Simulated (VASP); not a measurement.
Crystal: TiH5.

```
Ti H
1.0
     2.76542    0.00000    0.00000
     0.00000    3.91247    0.00000
     0.00000    0.00000    4.96150
Ti H
1 5
Direct
  0.00000 0.50000 0.50000
  0.50000 0.00000 0.11811
  0.50000 0.00000 0.88189
  0.50000 0.00000 0.68764
  0.50000 0.00000 0.31236
  0.50000 0.00000 0.50000
```

The cell was generated, and may not be a known phase.

- Program: VASP 6.6.1
- Task: relaxation of cell and atoms
- Functional: PBE
- Potentials or basis: VASP PAW PBE potentials, release 64 (Ti_sv, H)
- Cutoff: 500 eV
- k mesh: 6 × 4 × 3
- Occupations: gaussian, width 0.2 eV
- Spin: no spin polarisation

At the start: pressure -1.1 GPa; volume 8.95 Å³/atom.

Problem. Where does the relaxation end?

Solution. Over 24 steps the energy falls by 579.0 meV/atom and the volume is 9.50 Å³/atom (+6.2 %); space group Pmmm (No. 47, to 0.1 Å) before, P4/mmm (No. 123, to 0.1 Å).

The path:
```
step  energy change (eV)  largest force (eV/Å)  pressure (GPa)  volume (Å³)
   1              0.0000                1.9065           -1.12        53.68
   2             -0.8523                0.9881           -3.77        53.08
   3             -1.5390                0.6343           -4.22        51.64
   4             -1.6704                6.8048            5.85        47.25
   5             -1.8408                1.9829           -2.19        50.36
   6             -1.9465                3.9393            0.81        48.90
   7             -2.4789                2.6234            1.42        48.62
   8             -2.8112                1.8506            4.66        48.02
   9             -2.4974                1.4542           19.19        46.03
  10             -2.8909                1.4001            7.77        47.62
  11             -3.0686                0.8062            6.39        49.02
  12             -3.1602                1.6242            5.19        52.46
  13             -3.1840                1.0153            5.20        51.40
  14             -3.2929                0.3773            0.73        54.05
  15             -3.3012                0.6655           -0.94        55.21
  16             -3.3567                0.4362           -1.43        56.57
  17             -3.4014                0.0852           -1.98        58.72
  18             -3.4041                0.0858           -2.07        59.32
  19             -3.4408                0.1225           -1.77        58.68
  20             -3.4665                0.3125           -1.22        57.74
  21             -3.4678                0.3632           -1.04        57.49
  22             -3.4449                0.9388            2.21        56.27
  23             -3.4730                0.0861           -0.08        57.11
  24             -3.4742                0.0717           -0.06        57.01
```

Final structure:
```
Ti H
1.0
     2.66939    0.00000    0.00000
     0.00000    2.76007    0.00000
     0.00000    0.00000    7.73794
Ti H
1 5
Direct
  0.00000 0.50000 0.50000
  0.50000 0.00000 0.10642
  0.50000 0.00000 0.89358
  0.50000 0.00000 0.79468
  0.50000 0.00000 0.20532
  0.50000 0.00000 0.50000
```

Caveat: the k points lie up to 0.57 Å⁻¹ apart in the final cell, too coarse for converged energies and pressures of a metal; a cell axis changed by over 15 % at a fixed basis, so the end point is rough; an odd number of electrons without spin polarisation forces a metal; a magnetic or distorted state may lie lower; the relaxation stopped at a loose force limit of 0.08 eV/Å, so its end isn't a converged minimum.

Timing: the PBE cell relaxation behind this (6 atoms in its input) took 5.8 min on one MPI rank of Intel Xeon (Emerald Rapids). Command: `mpirun -np 1 vasp_std > vasp.out`. The host was shared, so the time is rough.
